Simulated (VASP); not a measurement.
The system is PdPtSe2.

```
Pd Pt Se
1.0
     4.07358    0.00000    0.00000
     0.00000    4.07358    0.00000
     0.00000    0.00000    5.74905
Pd Pt Se
1 1 2
Cartesian
  2.0368 2.0368 2.8745
  0.0000 0.0000 0.0000
  0.0000 2.0368 1.4546
  2.0368 0.0000 4.2945
```

The cell was generated, and may not be a known phase.

| Property | Result |
| --- | --- |
| Program | VASP 6.6.1 |
| Task | relaxation of cell and atoms |
| Functional | PBE |
| Potentials or basis | VASP PAW PBE potentials, release 64 (Pd, Pt, Se) |
| Cutoff | 500 eV |
| k mesh | 4 × 4 × 3 |
| Occupations | gaussian, width 0.15 eV |
| Spin | no spin polarisation |

At the start: pressure -2.5 GPa; volume 23.85 Å³/atom.

Task: How do energy, volume and symmetry change on relaxing?

Result: Over 20 steps the energy falls by 37.6 meV/atom and the volume is 22.59 Å³/atom (-5.3 %); space group P-4m2 (No. 115, to 0.1 Å) before and after.

The path:
| step | energy change (eV) | largest force (eV/Å) | pressure (GPa) | volume (Å³) |
| --- | --- | --- | --- | --- |
| 1 | 0.0000 | 0.3922 | -2.54 | 95.40 |
| 2 | -0.0247 | 0.1762 | 2.24 | 90.28 |
| 3 | -0.0345 | 0.2581 | 0.45 | 92.00 |
| 4 | -0.0452 | 0.1560 | 0.34 | 92.20 |
| 5 | -0.0621 | 0.1141 | 0.07 | 92.76 |
| 6 | -0.0630 | 0.1914 | 0.00 | 92.92 |
| 7 | -0.0761 | 0.1806 | -0.34 | 93.13 |
| 8 | -0.1092 | 0.2255 | -1.48 | 93.51 |
| 9 | -0.0638 | 0.0690 | -3.97 | 93.11 |
| 10 | -0.1184 | 0.2193 | -2.00 | 93.56 |
| 11 | -0.1234 | 0.2166 | -1.91 | 93.28 |
| 12 | -0.1343 | 0.1991 | -1.61 | 92.42 |
| 13 | -0.1334 | 0.1011 | -0.95 | 90.62 |
| 14 | -0.1374 | 0.1647 | -1.30 | 91.54 |
| 15 | -0.1416 | 0.1750 | -0.88 | 91.17 |
| 16 | -0.1459 | 0.1917 | -0.02 | 90.43 |
| 17 | -0.1462 | 0.1958 | 0.23 | 90.23 |
| 18 | -0.1473 | 0.1718 | 0.21 | 90.24 |
| 19 | -0.1498 | 0.0980 | 0.16 | 90.29 |
| 20 | -0.1504 | 0.0559 | 0.07 | 90.37 |

Final structure:
```xyz
4
Lattice="4.3025 0.0000 0.0000 0.0000 4.3025 0.0000 0.0000 0.0000 4.8820" Properties=species:S:1:pos:R:3 pbc="T T T"
Pd    2.1513    2.1513    2.4410
Pt    0.0000    0.0000    0.0000
Se    0.0000    2.1513    1.1977
Se    2.1513    4.3025    3.6843
```

Caveat: the k points lie up to 0.43 Å⁻¹ apart in the final cell, too coarse for converged energies and pressures of a metal; a cell axis changed by over 15 % at a fixed basis, so the end point is rough; the relaxation stopped at a loose force limit of 0.08 eV/Å, so its end isn't a converged minimum.

Time and hardware: the PBE cell relaxation behind this (4 atoms in its input) took 5.4 min of wall time on one MPI rank of Intel Xeon (Emerald Rapids). The command was `mpirun -np 1 vasp_std > vasp.out`. The host was shared, so the time is rough.
